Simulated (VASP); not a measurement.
Ba:

```xyz
2
Lattice="-3.9170 3.9170 2.1387 3.9170 -3.9170 2.1387 3.9170 3.9170 -2.1387" Properties=species:S:1:pos:R:3 pbc="T T T"
Ba    0.0000    0.0000    0.0000
Ba    0.0000    3.9170    1.0693
```

```yaml
Program: VASP 6.6.1
Task: relaxation of cell and atoms
Functional: PBEsol
Potentials_or_basis: VASP PAW PBE potentials, release 64 (Ba_sv)
Cutoff: 600 eV
k_mesh: 8 × 8 × 6
Occupations: fermi-dirac, width 0.1 eV
Spin: no spin polarisation
```

At the start: pressure -1.1 GPa; volume 65.63 Å³/atom.

Problem. Where does the relaxation end?

Solution. Over 7 steps the energy falls by 39.1 meV/atom and the volume is 55.49 Å³/atom (-15.4 %); space group I4_1/amd (No. 141, to 0.1 Å) before and after.

The path:
| step | energy change (eV) | largest force (eV/Å) | pressure (GPa) | volume (Å³) |
| --- | --- | --- | --- | --- |
| 1 | 0.0000 | 0.0004 | -1.08 | 131.25 |
| 2 | -0.0478 | 0.0001 | -0.74 | 123.03 |
| 3 | -0.0768 | 0.0003 | -0.17 | 113.26 |
| 4 | -0.0780 | 0.0003 | 0.01 | 110.82 |
| 5 | -0.0780 | 0.0003 | -0.02 | 111.20 |
| 6 | -0.0782 | 0.0002 | -0.01 | 111.09 |
| 7 | -0.0783 | 0.0001 | -0.01 | 110.98 |

Final structure:
```yaml
crystal:
  lattice:
    - [-3.71114, 3.71082, 2.01375]
    - [3.71082, -3.71114, 2.01375]
    - [3.71301, 3.71301, -2.01433]
  atoms:
    - { symbol: Ba, position: [0.00000, 0.00000, 0.00000] }
    - { symbol: Ba, position: [0.75000, 0.25000, 0.50000] }
```

Caveat: the volume moved by over 15 % at a fixed basis, so the end points are rough; the PAW data sets were made with another functional, which shifts forces and pressure a little.

The PBEsol cell relaxation behind this (2 atoms in its input) took 70 min (wall time) on one MPI rank of virtual AMD Turin. Command: `mpirun -np 1 vasp_std > vasp.out`. The host was shared with other jobs, which can slow a run.
